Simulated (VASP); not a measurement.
## NaCl: relaxation of cell and atoms with r2SCAN+rVV10

The system is NaCl.

```xyz
2
Lattice="0.0000 2.8000 2.8000 2.8000 0.0000 2.8000 2.8000 2.8000 0.0000" Properties=species:S:1:pos:R:3 pbc="T T T"
Na    0.0000    0.0000    0.0000
Cl    2.8000    2.8000    2.8000
```

| Property | Result |
| --- | --- |
| Program | VASP 6.6.1 |
| Task | relaxation of cell and atoms |
| Functional | r2SCAN |
| Dispersion | rVV10 |
| Potentials or basis | VASP PAW PBE potentials, release 64 (Na_pv, Cl) |
| Cutoff | 550 eV |
| k mesh | 8 × 8 × 8 |
| Occupations | gaussian, width 0.02 eV |
| Spin | no spin polarisation |
| Dipole correction | no |
| Further INCAR settings | ALGO = Normal; EDIFF = 1e-07; IBRION = 2; EDIFFG = -0.002; NSW = 100; ISIF = 3 |

```yaml
Relaxed_volume: 21.46 Å³/atom
Relaxed_cell: a = 3.930 Å, b = 3.930 Å, c = 3.930 Å, α = 60.00°, β = 60.00°, γ = 60.00°
Space_group_after_relaxing_to_0.1_Å: Fm-3m (No. 225)
Energy_gained_by_relaxing: 1.2 meV/atom
Ionic_steps: 5
Pressure_after_relaxing: 0.0 GPa
Band_gap_on_the_k_mesh: 6.03 eV
```

The path:
| step | energy change (eV) | largest force (eV/Å) | pressure (GPa) | volume (Å³) |
| --- | --- | --- | --- | --- |
| 1 | 0.0000 | 0.0000 | -0.67 | 43.90 |
| 2 | -0.0019 | 0.0000 | -0.28 | 43.32 |
| 3 | -0.0022 | 0.0000 | -0.14 | 43.12 |
| 4 | -0.0024 | 0.0000 | 0.13 | 42.73 |
| 5 | -0.0024 | 0.0000 | 0.00 | 42.91 |

Final structure:
```
CELL_PARAMETERS angstrom
0.00000 2.77872 2.77872
2.77872 0.00000 2.77872
2.77872 2.77872 0.00000
ATOMIC_POSITIONS crystal
Na 0.00000 0.00000 0.00000
Cl 0.50000 0.50000 0.50000
```

Levels at points of the mesh, in eV from the valence-band top:
| k point | band 3 | band 4 | band 5 | band 6 | band 7 | band 8 | band 9 | band 10 | band 11 |
| --- | --- | --- | --- | --- | --- | --- | --- | --- | --- |
| (0.00, 0.00, 0.00) | -21.40 | -13.33 | 0.00 | 0.00 | 0.00 | 6.03 | 11.75 | 11.75 | 11.75 |
| (0.50, 0.00, 0.00) | -21.40 | -12.94 | -2.08 | -0.31 | -0.31 | 7.95 | 11.83 | 11.83 | 11.92 |
| (0.50, 0.50, 0.00) | -21.41 | -12.89 | -1.82 | -0.66 | -0.66 | 8.50 | 8.52 | 12.46 | 16.26 |

Wall time 8.6 min on 1 thread of Intel Xeon 8481C, with other jobs on the host, peak memory 0.29 GiB.

Caveat: the PAW data sets were made with another functional, which shifts forces and pressure a little.
